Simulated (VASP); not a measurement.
# BiS (C2/m) in VASP: single point with PBEsol

Aim: the single point of BiS with PBEsol.

Everything below comes from runs of VASP 6.6.1. Logs are shortened: lines on timing, memory, paths and dates and some standing lists are left out, and cuts for length are marked.

**1. The cell of the first run**

It takes space group C2/m (No. 12, monoclinic). The conventional cell has a = 5.891 Å, b = 5.323 Å, c = 10.598 Å, α = 90.00°, β = 106.03°, γ = 90.00°. Bi (site symmetry m) has 5 S at 2.59 to 3.20 Å within 3.4 Å. S (site symmetry m) has 5 Bi at 2.59 to 3.20 Å and 1 S at 3.38 Å within 3.4 Å.

**2. Single point, PBEsol (strained)**

Input file INCAR:

```
SYSTEM = BiS
ALGO = Normal ; EDIFF = 1E-6
ENCUT = 520 ; GGA = PS
ISIF = 2 ; ISMEAR = 0
LASPH = .TRUE. ; LCHARG = .FALSE.
LREAL = .FALSE. ; LWAVE = .FALSE.
NBANDS = 29 ; NELM = 100
PREC = Accurate ; SIGMA = 0.1
```

Input file KPOINTS:

```
k-points
0
G
  10 10 4
  0 0 0
```

Input file POSCAR:

```
BiS
1.0
    2.9404931424     -2.6612893679     -0.1708264800
    2.9404931424      2.6612893679     -0.1708264800
   -2.3681926136      0.0000000000     10.3402615605
Bi S
2 2
Direct
    0.1804159981      0.1804159981      0.3606915591
    0.8195840019      0.8195840019      0.6393084409
    0.7348121927      0.7348121927      0.3858850278
    0.2651878073      0.2651878073      0.6141149722
```

Potentials or basis: VASP PAW PBE potentials, release 64 (Bi_d, S).

Launch:

```console
cat potpaw_PBE.64/Bi_d/POTCAR potpaw_PBE.64/S/POTCAR > POTCAR
mpirun -np 1 vasp_std > vasp.out
```

OUTCAR:

```text
SYSTEM = BiS
   EDIFF = 1E-6
   ENCUT = 520
   GGA = PS
   ISIF = 2
   ISMEAR = 0
   LASPH = .TRUE.
   LREAL = .FALSE.
   NELM = 100
   PREC = Accurate

 ion  position               nearest neighbor table
   1  0.180  0.180  0.361-   4 2.59   3 2.68   3 2.68   3 2.71   3 3.20   2 3.89   2 3.89
   2  0.820  0.820  0.639-   3 2.59   4 2.68   4 2.68   4 2.71   4 3.20   1 3.89   1 3.89
   3  0.735  0.735  0.386-   2 2.59   1 2.68   1 2.68   1 2.71   1 3.20
   4  0.265  0.265  0.614-   1 2.59   2 2.68   2 2.68   2 2.71   2 3.20

  Warning from LATTYP: Got some problem with cell dimensions!
  Tried to take original basis but could not verify dimensions!
  LATTYP: Found a base centered monoclinic cell.
 ALAT       =     5.8909020045
 B/A-ratio  =     0.9035252550
 C/A-ratio  =     1.7989996381
 COS(beta)  =    -0.2761906787

  Lattice vectors:

 A1 = (  -2.9404931424,   2.6612893679,   0.1708264800)
 A2 = (  -2.9404931424,  -2.6612893679,   0.1708264800)
 A3 = (   3.5127936712,   0.0000000000,   9.9986086005)

Analysis of symmetry for initial positions (statically):
=====================================================================
 Subroutine PRICEL returns:
 Original cell was already a primitive cell.

 Routine SETGRP: Setting up the symmetry group for a
 base centered monoclinic supercell.

 Subroutine GETGRP returns: Found  4 space group operations
 (whereof  4 operations were pure point group operations)
 out of a pool of  4 trial point group operations.

The static configuration has the point symmetry C_2h.

Analysis of symmetry for dynamics (positions and initial velocities):
=====================================================================
 Subroutine PRICEL returns:
 Original cell was already a primitive cell.

 Routine SETGRP: Setting up the symmetry group for a
 base centered monoclinic supercell.

 Subroutine GETGRP returns: Found  4 space group operations
 (whereof  4 operations were pure point group operations)
 out of a pool of  4 trial point group operations.

The dynamic configuration has the point symmetry C_2h.

 Subroutine INISYM returns: Found  4 space group operations
 (whereof  4 operations are pure point group operations),
 and found     1 'primitive' translations

----------------------------------------------------------------------------------------

                                     Primitive cell

  volume of cell :     159.6822

  direct lattice vectors                    reciprocal lattice vectors
     2.940493142 -2.661289368 -0.170826480     0.172332418 -0.187878855  0.039468669
     2.940493142  2.661289368 -0.170826480     0.172332418  0.187878855  0.039468669
    -2.368192614  0.000000000 10.340261561     0.005694042  0.000000000  0.098013438

  length of vectors
     3.969652719  3.969652719 10.607984983     0.257981981  0.257981981  0.098178695

  position of ions in fractional coordinates (direct lattice)
     0.180415998  0.180415998  0.360691559
     0.819584002  0.819584002  0.639308441
     0.734812193  0.734812193  0.385885028
     0.265187807  0.265187807  0.614114972

  ion indices of the primitive-cell ions
   primitive index   ion index
                 1           1
                 2           2
                 3           3
                 4           4

----------------------------------------------------------------------------------------

 KPOINTS: k-points

Automatic generation of k-mesh.
 Grid dimensions read from file:
 generate k-points for:   10   10    4

 Generating k-lattice:

  Cartesian coordinates                     Fractional coordinates (reciprocal lattice)
     0.017233242 -0.018787886  0.003946867     0.100000000  0.000000000  0.000000000
     0.017233242  0.018787886  0.003946867     0.000000000  0.100000000  0.000000000
     0.001423510  0.000000000  0.024503360     0.000000000  0.000000000  0.250000000

  Length of vectors
     0.025798198  0.025798198  0.024544674

  Shift w.r.t. Gamma in fractional coordinates (k-lattice)
     0.000000000  0.000000000  0.000000000

 Subroutine IBZKPT returns following result:
 ===========================================

 Found    117 irreducible k-points:

 Following reciprocal coordinates:
            Coordinates               Weight
  0.000000  0.000000  0.000000      1.000000
  0.100000  0.000000  0.000000      4.000000
  0.200000  0.000000  0.000000      4.000000
  0.300000  0.000000  0.000000      4.000000
  0.400000  0.000000  0.000000      4.000000
  0.500000  0.000000  0.000000      2.000000
[... 16 lines left out ...]
  0.300000  0.300000  0.000000      2.000000
  0.400000  0.300000  0.000000      4.000000
 [... further k-points ...]
   k-points           NKPTS =    117   k-points in BZ     NKDIM =    117   number of bands    NBANDS=     29
   number of dos      NEDOS =    301   number of ions     NIONS =      4
   total plane-waves  NPLWV =  72000
   dimension x,y,z NGX =    30 NGY =   30 NGZ =   80
   dimension x,y,z NGXF=    60 NGYF=   60 NGZF=  160
   ions per type =               2   2
   NGX,Y,Z   is equivalent  to a cutoff of  12.56, 12.56, 12.54 a.u.
   NGXF,Y,Z  is equivalent  to a cutoff of  25.13, 25.13, 25.07 a.u.
 SYSTEM =  BiS
   PREC   = accura    normal or accurate (medium, high low for compatibility)
   ISTART =      0    job   : 0-new  1-cont  2-samecut
   ICHARG =      2    charge: 1-file 2-atom 10-const
   ISPIN  =      1    spin polarized calculation?
   LNONCOLLINEAR =      F non collinear calculations
   LSORBIT =      F    spin-orbit coupling
   LASPH  =      T    aspherical Exc in radial PAW
   ENCUT  =  520.0 eV  38.22 Ry    6.18 a.u.   7.38  7.38 19.72*2*pi/ulx,y,z
   NELM   =    100;   NELMIN=  2; NELMDL= -5     # of ELM steps
   EDIFF  = 0.1E-05   stopping-criterion for ELM
   LREAL  =      F    real-space projection
   EDIFFG = 0.1E-04   stopping-criterion for IOM
   NSW    =      0    number of steps for IOM
   IBRION =     -1    ionic relax: 0-MD 1-quasi-New 2-CG
   NFREE  =      0    steps in history (QN), initial steepest desc. (CG)
   ISIF   =      2    stress and relaxation
   ISYM   =      2    0-nonsym 1-usesym 2-fastsym
   POTIM  = 0.5000    time-step for ionic-motion
   TEBEG  =    0.0;   TEEND  =   0.0 temperature during run
   PSTRESS=    0.0 pullay stress
   NELECT =      42.0000    total number of electrons
   NUPDOWN=      -1.0000    fix difference up-down
   EMIN   =  10.00;   EMAX   =-10.00  energy-range for DOS
   EFERMI =   0.00;   METHOD = LEGACY
   ISMEAR =     0;   SIGMA  =   0.10  broadening in eV -4-tet -1-fermi 0-gaus
   EFERMI_NEDOS =   21; number of points for ismear=-14 and -15
   IALGO  =     38    algorithm
   IMIX   =      4    mixing-type and parameters
     AMIX     =   0.40;   BMIX     =  1.00
     AMIX_MAG =   1.60;   BMIX_MAG =  1.00
  volume/ion in A,a.u.               =      39.92       269.40
  Fermi-wavevector in a.u.,A,eV,Ry     =   1.048912  1.982156 14.969352  1.100216
  Thomas-Fermi vector in A             =   2.183853
   LORBIT       =      0    0 simple, 1 ext, 2 COOP (PROOUT), +10 PAW based schemes
   GGA     = PS    functional components
   LHFCALC =     F    Hartree Fock is set to
   AEXX    =    0.0000 exact exchange contribution
   IVDW    =     0    specifies the selected vdW correction
   LEPSILON=     F    determine dielectric tensor
   LRPA    =     F    only Hartree local field effects (RPA)
 non-spin polarized calculation
 Gauss-broadening in eV      SIGMA  =   0.10
  energy-cutoff  :      520.00
  volume of cell :      159.68
 maximum number of plane-waves:      4328
 NGX is ok and might be reduce to    30
   NGX = 15   NGY = 15   NGZ = 39

 number of electron      41.9999993 magnetization

 Free energy of the ion-electron system (eV)
  ---------------------------------------------------
  ext. energy  EPLUGINS =         0.00000000
  ---------------------------------------------------
  free energy    TOTEN  =       -16.94973774 eV

  energy without entropy =      -16.93328098  energy(sigma->0) =      -16.94150936

 E-fermi :   3.3970     XC(G=0):  -7.1190

 val. band max:        3.3963904339   @ k =   0.5000   0.1000   0.2500
 cond. band min:       3.3973378844   @ k =   0.5000   0.1000   0.0000
 fundamental gap:      0.0009474504
 Fermi energy:         3.3970235308

 k-point     1 :       0.0000    0.0000    0.0000
  band No.  band energies     occupation
      1     -20.3058      2.00000
      2     -20.2707      2.00000
      3     -20.2661      2.00000
      4     -20.2585      2.00000
      5     -20.2139      2.00000
      6     -20.2051      2.00000
[... 21 lines left out ...]
     28       8.1566      0.00000
     29       9.2182      0.00000

 k-point     2 :       0.1000    0.0000    0.0000
  band No.  band energies     occupation
      1     -20.3040      2.00000
      2     -20.2722      2.00000
      3     -20.2627      2.00000
      4     -20.2561      2.00000
      5     -20.2164      2.00000
      6     -20.2027      2.00000
[... 21 lines left out ...]
     28       8.0621      0.00000
     29       8.9794      0.00000

 k-point     3 :       0.2000    0.0000    0.0000
  band No.  band energies     occupation
      1     -20.3001      2.00000
      2     -20.2754      2.00000
      3     -20.2549      2.00000
      4     -20.2510      2.00000
      5     -20.2205      2.00000
      6     -20.2002      2.00000
[... 21 lines left out ...]
     28       7.9261      0.00000
     29       8.7822      0.00000

 k-point     4 :       0.3000    0.0000    0.0000
  band No.  band energies     occupation
      1     -20.2965      2.00000
      2     -20.2793      2.00000
      3     -20.2478      2.00000
      4     -20.2458      2.00000
      5     -20.2231      2.00000
      6     -20.2001      2.00000
[... 597 lines left out ...]
     28       8.1007      0.00000
     29       9.4280      0.00000

 k-point    23 :       0.3000    0.3000    0.0000
  band No.  band energies     occupation
      1     -20.3321      2.00000
      2     -20.2929      2.00000
      3     -20.2417      2.00000
      4     -20.2230      2.00000
      5     -20.2022      2.00000
      6     -20.2005      2.00000
[... 21 lines left out ...]
     28       8.1277      0.00000
     29       8.9017      0.00000

 k-point    24 :       0.4000    0.3000    0.0000
  band No.  band energies     occupation
      1     -20.3368      2.00000
      2     -20.2988      2.00000
      3     -20.2408      2.00000
      4     -20.2169      2.00000
      5     -20.2048      2.00000
      6     -20.1932      2.00000
[... 21 lines left out ...]
     28       8.4369      0.00000
     29       8.8326      0.00000

 [... further k-points ...]
[... 5 lines left out ...]
  --------------------------------------------------------------------------------------
  -------------------------------------------------------------------------------------
  Total        2.6607176      8.5290882      5.2065803      0.0000000      0.0000000     -0.3270781
  in kB       26.6964018     85.5768990     52.2404020      0.0000000      0.0000000     -3.2817492
  external PRESSURE =      54.8379009 kB  Pullay stress =       0.0000000 kB

 VOLUME and BASIS-vectors are now :
 -----------------------------------------------------------------------------
  energy-cutoff  :      520.00
  volume of cell :      159.68
      direct lattice vectors                 reciprocal lattice vectors
     2.940493142 -2.661289368 -0.170826480     0.172332418 -0.187878855  0.039468669
     2.940493142  2.661289368 -0.170826480     0.172332418  0.187878855  0.039468669
    -2.368192614  0.000000000 10.340261561     0.005694042  0.000000000  0.098013438

 POSITION                                       TOTAL-FORCE (eV/Angst)
 -----------------------------------------------------------------------------------
      0.20684      0.00000      3.66801         0.336695      0.000000     -1.333264
      3.30596      0.00000      6.33060        -0.336695      0.000000      1.333264
      3.40757      0.00000      3.73910        -0.340144      0.000000     -0.636942
      0.10522      0.00000      6.25951         0.340144      0.000000      0.636942
 -----------------------------------------------------------------------------------
    total drift:                                0.000000      0.000000     -0.000000

  FREE ENERGIE OF THE ION-ELECTRON SYSTEM (eV)
  ---------------------------------------------------
  free  energy   TOTEN  =       -16.9497377421 eV

  energy  without entropy=      -16.9332809805  energy(sigma->0) =      -16.94150936
```

Run time: 8.9 min. Hardware: 1 thread of Intel Xeon Platinum 8124M at 3.00GHz (Skylake/Cascade Lake), shared host; peak memory 0.55 GiB.

What came out:

* Free energy: -16.9497 eV
* Pressure: 5.5 GPa
* Largest force: 1.375 eV/Å
* Band gap on the k mesh: zero (band 21 reaches 4.60 eV, above the bottom of band 22 at 2.87 eV)

Forces in eV/Å, atoms in the order of the input:
```
Bi   0.337  0.000 -1.333
Bi  -0.337  0.000  1.333
S   -0.340  0.000 -0.637
S    0.340  0.000  0.637
```

Caveat: the cell differs from its parent crystal (strained); the PAW data sets were made with another functional, which shifts forces and pressure a little; spin-orbit coupling is left out, which moves the levels of the heavy elements.
